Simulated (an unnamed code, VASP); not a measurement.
**GaSb3 in VASP and in the unnamed code**

```xyz
4
Lattice="0.0000 3.5880 3.8877 3.5880 0.0000 3.8877 3.5880 3.5880 0.0000" Properties=species:S:1:pos:R:3 pbc="T T T"
Ga    0.0000    0.0000    0.0000
Sb    1.7940    1.7940    1.9438
Sb    5.3821    5.3821    5.8315
Sb    3.5880    3.5880    3.8877
```

Alike in both runs: task single point; functional LDA; k mesh 10 × 10 × 10; occupations gaussian, width 0.15 eV; no spin polarisation.

```csv
,VASP,unnamed code
version,VASP 6.6.1,unnamed code
potentials or method,"VASP PAW LDA potentials, release 64 (Ga_d, Sb), cutoff 520 eV","scalar-relativistic, plane waves, PAW"
valence electrons in the cell,28,58
```

```tsv
	VASP	unnamed code	unnamed code less VASP
gap on the k mesh at the Fermi level (eV)	none	none	-
pressure (GPa)	-2.7	-2.7	-0.06
traceless stress, the component that is largest in VASP (GPa)	-1.35	-1.32	+0.035
```

LDA's correlation is that of Perdew and Zunger in VASP and of Perdew and Wang (1992) in the unnamed code. A gap of «none» marks a metal or a gap that the smearing closes. VASP's potentials hold 28 valence electrons a cell and the unnamed code's 58, so a difference there can come from the potentials and not from the codes.

Spin-orbit coupling is off throughout.

Run times:

- unnamed code: 20 s of wall time on 2 threads of an Arm Neoverse N1, started by `dft run input.yaml --threads 2 --pin off --max-ram 4096MiB --backend cpu --events-out ev --progress --plain --runs-dir out`.

Each time is that of a single run on a host shared with other jobs, which can slow it. A run may also have computed things that aren't shown. The unnamed code was a development build.
